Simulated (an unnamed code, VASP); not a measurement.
## Two plane-wave programs on SiGe

Contents of INCAR:

```
  ALGO = Normal
  EDIFF = 1E-6
  ENCUT = 520
  ISIF = 2
  ISMEAR = 0
  LASPH = T
  LCHARG = F
  LREAL = F
  LWAVE = F
  NBANDS = 26
  NELM = 100
  PREC = Accurate
  SIGMA = 0.03
```

Contents of KPOINTS:

```
k-points
0
Gamma
  12 12 6
```

POSCAR

```
SiGe
1.0
    3.8694935620      0.0000000000      0.0000000000
   -1.9347467810      3.3510797245      0.0000000000
    0.0000000000      0.0000000000      6.3947485195
Si Ge
2 2
Direct
    0.6666666667      0.3333333333      0.8745031008
    0.3333333333      0.6666666667      0.3745031008
    0.6666666667      0.3333333333      0.5004958992
    0.3333333333      0.6666666667      0.0004958992
```

Input for the unnamed code:

```yaml
crystal:
  lattice:
    - [3.869493562, 0.0, 0.0]
    - [-1.934746781, 3.3510797245, 0.0]
    - [0.0, 0.0, 6.3947485195]
  atoms:
    - { symbol: Si, position: [0.6666666667, 0.3333333333, 0.8745031008] }
    - { symbol: Si, position: [0.3333333333, 0.6666666667, 0.3745031008] }
    - { symbol: Ge, position: [0.6666666667, 0.3333333333, 0.5004958992] }
    - { symbol: Ge, position: [0.3333333333, 0.6666666667, 0.0004958992] }
basis:
  ecutwfc: 420
kpoints:
  mp_grid: { grid: [12, 12, 6] }
hamiltonian:
  xc: lda
  pseudopotentials: { kind: paw, paw: { folder: soft_1 } }
scf:
  occupations: { method: gaussian, width: 0.03 }
output:
  forces: true
  stress: true
  eigenvalues: true
```

Alike in both runs: task single point; functional LDA; k mesh 12 × 12 × 6; occupations gaussian, width 0.03 eV; no spin polarisation.

|  | VASP | unnamed code |
| --- | --- | --- |
| version | VASP 6.6.1 | unnamed code |
| potentials or method | VASP PAW LDA potentials, release 64 (Si, Ge_d), cutoff 520 eV | scalar-relativistic, plane waves, PAW |
| valence electrons in the cell | 36 | 36 |

The unnamed code gave:

```
gap on the k mesh at the Fermi level (eV) : 0.32
least direct gap on the mesh (eV)         : 0.43
pressure (GPa)                            : 0.0
```

Q: What did VASP give for the same quantities?

A: gap on the k mesh at the Fermi level (eV): 0.32; least direct gap on the mesh (eV): 0.44; pressure (GPa): 0.1.

LDA's correlation is that of Perdew and Zunger in VASP and of Perdew and Wang (1992) in the unnamed code.

Run times:

- unnamed code: 27 s of wall time on 1 thread of an Arm Neoverse N1, started by `dft run input.yaml --threads 1 --pin off --max-ram 2048MiB --backend cpu --events-out ev --progress --plain --runs-dir out`.

Each time is that of a single run on a shared host, so it is rough. A run may also have computed things that aren't shown. The unnamed code was a development build.
